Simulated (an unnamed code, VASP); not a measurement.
PtS2: VASP beside the unnamed code

INCAR

```
ALGO = Normal
EDIFF = 1E-6
ENCUT = 500
GGA = PE
GGA_COMPAT = F
ISIF = 2
ISMEAR = 0
IVDW = 12
LASPH = T
LCHARG = T
LELF = T
LREAL = F
LVHAR = T
LWAVE = F
NBANDS = 18
NELM = 120
PREC = Accurate
SIGMA = 0.03
```

The input KPOINTS:

```
k-points
0
Gamma
  12 12 8
```

POSCAR

```
PtS2
1.0
    3.5832742325      0.0000000000      0.0000000000
   -1.7916371163      3.1032065141      0.0000000000
    0.0000000000      0.0000000000      4.6628322088
Pt S
1 2
Direct
    0.0000000000      0.0000000000      0.0000000000
    0.3045328583      0.6666666667      0.2587415406
    0.6954671417      0.3333333333      0.7412584594
```

Input for the unnamed code:

```yaml
crystal:
  lattice:
    - [3.5832742325, 0.0, 0.0]
    - [-1.7916371163, 3.1032065141, 0.0]
    - [0.0, 0.0, 4.6628322088]
  atoms:
    - { symbol: Pt, position: [0.0, 0.0, 0.0] }
    - { symbol: S, position: [0.3045328583, 0.6666666667, 0.2587415406] }
    - { symbol: S, position: [0.6954671417, 0.3333333333, 0.7412584594] }
basis:
  ecutwfc: 420
kpoints:
  mp_grid: { grid: [12, 12, 8] }
hamiltonian:
  xc: pbe
  pseudopotentials: { kind: paw, paw: { folder: soft_1 } }
  dispersion: d3bj
scf:
  occupations: { method: gaussian, width: 0.03 }
output:
  forces: true
  stress: true
  eigenvalues: true
```

Change from the starting cell: mode 4 frozen in at -0.103 Å and mode 6 at +0.000 Å (largest displacements).

Alike in both runs: task single point; functional PBE; dispersion D3(BJ); k mesh 12 × 12 × 8; occupations gaussian, width 0.03 eV; no spin polarisation.

|  | VASP | unnamed code |
| --- | --- | --- |
| version | VASP 6.6.1 | unnamed code |
| potentials or method | VASP PAW PBE potentials, release 64 (Pt, S) | scalar-relativistic, plane waves, PAW |
| plane-wave cutoff (eV) | 500 | 420 |
| valence electrons in the cell | 22 | 30 |

The unnamed code gave:

| Property | Result |
| --- | --- |
| gap on the k mesh at the Fermi level (eV) | none |
| pressure (GPa) | 1.1 |
| traceless stress, the component that is largest in VASP (GPa) | 6.33 |
| rms of the force components (eV/Å) | 0.503 |

**Question.** Estimate VASP's values.

**Answer.** gap on the k mesh at the Fermi level (eV): none; pressure (GPa): 0.6; traceless stress, the component that is largest in VASP (GPa): 6.27; rms of the force components (eV/Å): 0.496.

Atom by atom the forces differ by 0.020 eV/Å (rms over components). A gap of «none» marks a metal or a gap that the smearing closes. VASP's potentials hold 22 valence electrons a cell and the unnamed code's 30, so a difference there can come from the potentials and not from the codes.

Neither program's run includes spin-orbit coupling.

How long it took:

|  | VASP | unnamed code |
| --- | --- | --- |
| wall time | not given | 10 s |
| run on | 1 core | 1 thread |
| processor | virtual AMD Turin | AMD EPYC 9R45 (Zen 5) |
| launch command | `mpirun -np 1 vasp_std > vasp.out` | `dft run input.yaml --threads 1 --pin off --max-ram 2048MiB --backend cpu --events-out ev --progress --plain --runs-dir out` |

Each run was timed once on a host shared with other jobs, which can slow it. A run may also have computed things that aren't shown. The unnamed code was a development build. These times show the scale of the cost.
